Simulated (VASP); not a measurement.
# KZnF3 (Pm-3m) in VASP: further runs, part 2 of 2

VASP 6.6.1. Earlier steps stand in the parts before.

### 5 Relaxation of cell and atoms, PBE

This run uses another cell than the first one, of 13.26 Å³/atom.

File INCAR:

```
PREC     = Accurate       # precision mode
ENCUT    = 600            # plane-wave cutoff, eV
EDIFF    = 1E-7           # SCF threshold, eV
ISMEAR   = 0              # smearing method
SIGMA    = 0.1            # smearing width, eV
LREAL    = F              # projectors in reciprocal space
LASPH    = T              # aspherical terms in the spheres
NELM     = 80             # most SCF steps
ALGO     = Normal         # electronic algorithm
ISIF     = 3              # what is computed and relaxed
LWAVE    = F              # write WAVECAR
LCHARG   = F              # write CHGCAR
GGA      = PE             # functional
IBRION   = 2              # ionic algorithm
NSW      = 90             # ionic steps
EDIFFG   = -0.04          # ionic threshold
```

File KPOINTS:

```
Automatic mesh
0
Gamma
  4 4 4
```

File POSCAR:

```
KZnF3
1.0
    4.0474167900      0.0000000000      0.0000000000
    0.0000000000      4.0474167900      0.0000000000
    0.0000000000      0.0000000000      4.0474167900
K Zn F
1 1 3
Direct
    0.0000000000      0.0000000000      0.0000000000
    0.5000000000      0.5000000000      0.5000000000
    0.0000000000      0.5000000000      0.5000000000
    0.5000000000      0.0000000000      0.5000000000
    0.5000000000      0.5000000000      0.0000000000
```

Command:

```bash
> cat potpaw_PBE.64/K_sv/POTCAR potpaw_PBE.64/Zn/POTCAR potpaw_PBE.64/F/POTCAR > POTCAR
> mpirun -np 1 vasp_std > vasp.out
```

It took 18 s on 1 thread of Intel Xeon 8481C, shared host; peak memory 0.2 GiB.

Results (log left out):

- Free energy: -20.3286 eV
- Relaxed volume: 14.07 Å³/atom
- Relaxed cell: a = 4.128 Å, b = 4.128 Å, c = 4.128 Å, α = 90.00°, β = 90.00°, γ = 90.00°
- Space group after relaxing (to 0.1 Å): Pm-3m (No. 221)
- Energy gained by relaxing: 12.4 meV/atom
- Ionic steps: 2
- Pressure after relaxing: 0.2 GPa
- Band gap on the k mesh: 3.65 eV (least direct gap 5.18 eV)

The path:
```
step  energy change (eV)  largest force (eV/Å)  pressure (GPa)  volume (Å³)
   1              0.0000                0.0000            4.99        66.30
   2             -0.0619                0.0000            0.18        70.35
```

Final structure:
```yaml
crystal:
  lattice:
    - [4.12809, 0.00000, 0.00000]
    - [0.00000, 4.12809, 0.00000]
    - [0.00000, 0.00000, 4.12809]
  atoms:
    - { symbol: K, position: [0.00000, 0.00000, 0.00000] }
    - { symbol: Zn, position: [0.50000, 0.50000, 0.50000] }
    - { symbol: F, position: [0.00000, 0.50000, 0.50000] }
    - { symbol: F, position: [0.50000, 0.00000, 0.50000] }
    - { symbol: F, position: [0.50000, 0.50000, 0.00000] }
```

Levels at points of the mesh, in eV from the valence-band top:
| k point | band 17 | band 18 | band 19 | band 20 | band 21 | band 22 | band 23 | band 24 | band 25 |
| --- | --- | --- | --- | --- | --- | --- | --- | --- | --- |
| (0.00, 0.00, 0.00) | -1.70 | -1.70 | -1.53 | -1.53 | -1.53 | 3.65 | 8.93 | 8.93 | 9.27 |
| (0.50, 0.00, 0.00) | -1.68 | -1.68 | -1.55 | -1.46 | -1.46 | 6.28 | 8.25 | 9.81 | 11.11 |
| (0.50, 0.50, 0.00) | -1.89 | -1.55 | -1.55 | -1.20 | 0.00 | 7.78 | 9.97 | 9.97 | 10.15 |
| (0.50, 0.50, 0.50) | -1.18 | -1.18 | -1.18 | 0.00 | 0.00 | 8.50 | 8.50 | 8.50 | 9.77 |

### 6 Single point, PBE

File INCAR:

```
ALGO     = Normal         # electronic algorithm
EDIFF    = 1E-6           # SCF threshold, eV
ENCUT    = 520            # plane-wave cutoff, eV
GGA      = PE             # functional
ISIF     = 2              # what is computed and relaxed
ISMEAR   = 0              # smearing method
LASPH    = T              # aspherical terms in the spheres
LCHARG   = F              # write CHGCAR
LREAL    = F              # projectors in reciprocal space
LWAVE    = F              # write WAVECAR
NBANDS   = 29             # bands
NELM     = 80             # most SCF steps
PREC     = Accurate       # precision mode
SIGMA    = 0.1            # smearing width, eV
```

File KPOINTS:

```
k-points
0
Gamma
  4 4 4
```

Changes to POSCAR since step 5:

```diff
@@ -2,5 +2,5 @@
 1.0
-    4.0474167900      0.0000000000      0.0000000000
-    0.0000000000      4.0474167900      0.0000000000
-    0.0000000000      0.0000000000      4.0474167900
+    4.1261013945      0.0000000000      0.0000000000
+    0.0000000000      4.1261013945      0.0000000000
+    0.0000000000      0.0000000000      4.1261013945
 K Zn F
```

Potentials or basis: VASP PAW PBE potentials, release 64 (K_sv, Zn, F).

Command:

```bash
> cat potpaw_PBE.64/K_sv/POTCAR potpaw_PBE.64/Zn/POTCAR potpaw_PBE.64/F/POTCAR > POTCAR
> mpirun -np 1 vasp_std > vasp.out
```

OUTCAR:

```text
EDIFF = 1E-6
   ENCUT = 520
   GGA = PE
   ISIF = 2
   ISMEAR = 0
   LASPH = T
   LREAL = F
   NELM = 80
   PREC = Accurate

 ion  position               nearest neighbor table
   1  0.000  0.000  0.000-
   2  0.500  0.500  0.500-   3 2.06   4 2.06   5 2.06   5 2.06   4 2.06   3 2.06
   3  0.000  0.500  0.500-   2 2.06   2 2.06
   4  0.500  0.000  0.500-   2 2.06   2 2.06
   5  0.500  0.500  0.000-   2 2.06   2 2.06

  LATTYP: Found a simple cubic cell.
 ALAT       =     4.1261013945

  Lattice vectors:

 A1 = (   4.1261013945,   0.0000000000,   0.0000000000)
 A2 = (   0.0000000000,   4.1261013945,   0.0000000000)
 A3 = (   0.0000000000,   0.0000000000,   4.1261013945)

Analysis of symmetry for initial positions (statically):
=====================================================================
 Subroutine PRICEL returns:
 Original cell was already a primitive cell.

 Routine SETGRP: Setting up the symmetry group for a
 simple cubic supercell.

 Subroutine GETGRP returns: Found 48 space group operations
 (whereof 48 operations were pure point group operations)
 out of a pool of 48 trial point group operations.

The static configuration has the point symmetry O_h .

Analysis of symmetry for dynamics (positions and initial velocities):
=====================================================================
 Subroutine PRICEL returns:
 Original cell was already a primitive cell.

 Routine SETGRP: Setting up the symmetry group for a
 simple cubic supercell.

 Subroutine GETGRP returns: Found 48 space group operations
 (whereof 48 operations were pure point group operations)
 out of a pool of 48 trial point group operations.

The dynamic configuration has the point symmetry O_h .

[... 104 lines left out ...]
   ISMEAR =     0;   SIGMA  =   0.10  broadening in eV -4-tet -1-fermi 0-gaus
   EFERMI_NEDOS =   21; number of points for ismear=-14 and -15
   IALGO  =     38    algorithm
   IMIX   =      4    mixing-type and parameters
     AMIX     =   0.40;   BMIX     =  1.00
     AMIX_MAG =   1.60;   BMIX_MAG =  1.00
  volume/ion in A,a.u.               =      14.05        94.81
  Fermi-wavevector in a.u.,A,eV,Ry     =   1.379171  2.606255 25.879804  1.902112
  Thomas-Fermi vector in A             =   2.504165
   LORBIT       =      0    0 simple, 1 ext, 2 COOP (PROOUT), +10 PAW based schemes
   GGA     = PE    functional components
   LHFCALC =     F    Hartree Fock is set to
   AEXX    =    0.0000 exact exchange contribution
   IVDW    =     0    specifies the selected vdW correction
   LEPSILON=     F    determine dielectric tensor
   LRPA    =     F    only Hartree local field effects (RPA)
 non-spin polarized calculation
 Gauss-broadening in eV      SIGMA  =   0.10
  energy-cutoff  :      520.00
  volume of cell :       70.25
 maximum number of plane-waves:      1924
 NGX is ok and might be reduce to    32

 number of electron      41.9999993 magnetization

 Free energy of the ion-electron system (eV)
  ---------------------------------------------------
  ext. energy  EPLUGINS =         0.00000000
  ---------------------------------------------------
  free energy    TOTEN  =       -20.33178784 eV

  energy without entropy =      -20.33178784  energy(sigma->0) =      -20.33178784

 E-fermi :  -0.8297     XC(G=0):  -9.5936

 val. band max:       -1.3131175571   @ k =   0.5000   0.5000   0.5000
 cond. band min:       2.3403972930   @ k =   0.0000   0.0000   0.0000
 fundamental gap:      3.6535148501
 Fermi energy:        -0.8297171471

 k-point     1 :       0.0000    0.0000    0.0000
  band No.  band energies     occupation
      1     -28.2275      2.00000
      2     -22.4683      2.00000
      3     -21.9152      2.00000
      4     -21.9152      2.00000
      5     -11.7059      2.00000
      6     -11.7059      2.00000
[... 309 lines left out ...]
     28      11.2710      0.00000
     29      11.9628      0.00000

------------------------ aborting loop because EDIFF is reached ----------------------------------------

  FORCE on cell =-STRESS in cart. coord.  units (eV):
  Direction    XX          YY          ZZ          XY          YZ          ZX
  --------------------------------------------------------------------------------------
  -------------------------------------------------------------------------------------
  Total        0.1405829      0.1405829      0.1405829      0.0000000      0.0000000     -0.0000000
  in kB        3.2064425      3.2064425      3.2064425      0.0000000      0.0000000     -0.0000000
  external PRESSURE =       3.2064425 kB  Pullay stress =       0.0000000 kB

 VOLUME and BASIS-vectors are now :
 -----------------------------------------------------------------------------
  energy-cutoff  :      520.00
  volume of cell :       70.25
      direct lattice vectors                 reciprocal lattice vectors
     4.126101395  0.000000000  0.000000000     0.242359531  0.000000000  0.000000000
     0.000000000  4.126101395  0.000000000     0.000000000  0.242359531  0.000000000
     0.000000000  0.000000000  4.126101395     0.000000000  0.000000000  0.242359531

 POSITION                                       TOTAL-FORCE (eV/Angst)
 -----------------------------------------------------------------------------------
      0.00000      0.00000      0.00000         0.000000      0.000000      0.000000
      2.06305      2.06305      2.06305         0.000000      0.000000      0.000000
      0.00000      2.06305      2.06305         0.000000      0.000000      0.000000
      2.06305      0.00000      2.06305         0.000000      0.000000      0.000000
      2.06305      2.06305      0.00000         0.000000      0.000000      0.000000
 -----------------------------------------------------------------------------------
    total drift:                                0.000000     -0.000000     -0.000000

  FREE ENERGIE OF THE ION-ELECTRON SYSTEM (eV)
  ---------------------------------------------------
  free  energy   TOTEN  =       -20.3317878438 eV

  energy  without entropy=      -20.3317878438  energy(sigma->0) =      -20.33178784
```

OSZICAR:

```text
N       E                     dE             d eps       ncg     rms          rms(c)
DAV:   1     0.439406188589E+03    0.43941E+03   -0.21882E+04   580   0.171E+03
DAV:   2     0.206869426269E+02   -0.41872E+03   -0.39646E+03   628   0.446E+02
DAV:   3    -0.215656367214E+02   -0.42253E+02   -0.41914E+02   677   0.147E+02
DAV:   4    -0.226476005877E+02   -0.10820E+01   -0.10788E+01   886   0.220E+01
DAV:   5    -0.226628323275E+02   -0.15232E-01   -0.15226E-01   696   0.210E+00    0.108E+01
DAV:   6    -0.203094359755E+02    0.23534E+01   -0.67465E+00   813   0.349E+01    0.638E+00
DAV:   7    -0.203609039298E+02   -0.51468E-01   -0.13769E+00   645   0.715E+00    0.414E+00
DAV:   8    -0.203665854708E+02   -0.56815E-02   -0.44759E-01   739   0.110E+01    0.151E+00
DAV:   9    -0.203313281614E+02    0.35257E-01   -0.97538E-02   860   0.834E+00    0.337E-01
DAV:  10    -0.203317599481E+02   -0.43179E-03   -0.32290E-02   821   0.317E+00    0.199E-01
DAV:  11    -0.203318001840E+02   -0.40236E-04   -0.49855E-03   770   0.742E-01    0.794E-02
DAV:  12    -0.203318625867E+02   -0.62403E-04   -0.16976E-04   658   0.891E-02    0.714E-02
DAV:  13    -0.203317856740E+02    0.76913E-04   -0.44999E-04   860   0.553E-01    0.123E-02
DAV:  14    -0.203317880063E+02   -0.23323E-05   -0.54420E-05   709   0.701E-02    0.556E-03
DAV:  15    -0.203317878438E+02    0.16251E-06   -0.27496E-06   512   0.143E-02
   1 F= -.20331788E+02 E0= -.20331788E+02  d E =-.606684E-12
```

Run time: 18 s. Hardware: 1 thread of Intel Xeon 8481C, shared host; peak memory 0.18 GiB.

Results:

- Free energy: -20.3318 eV
- Pressure: 0.3 GPa
- Band gap on the k mesh: 3.65 eV (least direct gap 5.20 eV)

Levels at points of the mesh, in eV from the valence-band top:
```tsv
k point	band 18	band 19	band 20	band 21	band 22	band 23	band 24	band 25
(0.00, 0.00, 0.00)	-1.71	-1.54	-1.54	-1.54	3.65	8.92	8.92	9.27
(0.50, 0.00, 0.00)	-1.69	-1.55	-1.47	-1.47	6.29	8.25	9.81	11.11
(0.50, 0.50, 0.00)	-1.55	-1.55	-1.20	0.00	7.79	9.97	9.97	10.15
(0.50, 0.50, 0.50)	-1.19	-1.19	0.00	0.00	8.49	8.49	8.49	9.78
```

A k mesh can miss the band edges.

### 7 Overview

```tsv
task	cell	k mesh	cutoff (eV)	smearing	gap on the mesh (eV)	pressure (GPa)
single point	a = 4.127 Å, 5 atoms	6 × 6 × 6	520	gaussian 0.02 eV	3.65	0.3
single point	a = 4.047 Å, 5 atoms	4 × 4 × 4	520	gaussian 0.1 eV	3.80	5.1
relaxation of cell and atoms	relaxed from a = 4.126 Å, 5 atoms	6 × 6 × 6	600	gaussian 0.02 eV	3.65	0.0
relaxation of cell and atoms	relaxed from a = 4.047 Å, 5 atoms	4 × 4 × 4	600	gaussian 0.1 eV	3.65	0.2
single point	a = 4.126 Å, 5 atoms	4 × 4 × 4	520	gaussian 0.1 eV	3.65	0.3
```

Alike in all rows: level PBE; potentials or basis VASP PAW PBE potentials, release 64 (K_sv, Zn, F); no spin polarisation.

Caveats: the cell stands under pressure (at least some runs); the relaxation stopped at its first step, so nothing moved (at least some runs).

Absolute energies hang on the potentials; compare differences alone.
